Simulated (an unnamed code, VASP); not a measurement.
Two plane-wave programs on SiGe

```
CELL_PARAMETERS angstrom
3.68624 0.00000 0.00000
-1.84312 3.19238 0.00000
0.00000 0.00000 6.13068
ATOMIC_POSITIONS crystal
Ge 0.00000 0.00000 0.00000
Ge 0.00000 0.00000 0.50000
Si 0.33333 0.66667 0.25000
Si 0.66667 0.33333 0.75000
```

Alike in both runs: task single point; functional PBE; k mesh 6 × 6 × 4; occupations fermi-dirac, width 0.02 eV; collinear spin.

```csv
,VASP,unnamed code
version,VASP 6.6.1,unnamed code
potentials or method,"VASP PAW PBE potentials, release 64 (Ge_d, Si)",plane waves
plane-wave cutoff (eV),500,420
valence electrons in the cell,36,36
```

```tsv
	VASP	unnamed code	unnamed code less VASP
gap on the k mesh at the Fermi level (eV)	none	none	-
pressure (GPa)	1.5	1.6	+0.15
traceless stress, the component that is largest in VASP (GPa)	2.08	2.09	+0.003
net moment per atom (μB)	0.00	0.00	0.000
```

A gap of «none» marks a metal or a gap that the smearing closes. The unnamed code's warnings: seeded moment not kept.

Run times:

- unnamed code: 1.5 s of wall time on 4 threads (processor not recorded), started by `dft run input.yaml --threads 4 --pin off --max-ram 3686MiB --backend cpu --events-out ev --progress --plain --runs-dir out`.

Each run was timed once on a host shared with other jobs, which can slow it. A time includes anything else that the run computed. The unnamed code was a development build.
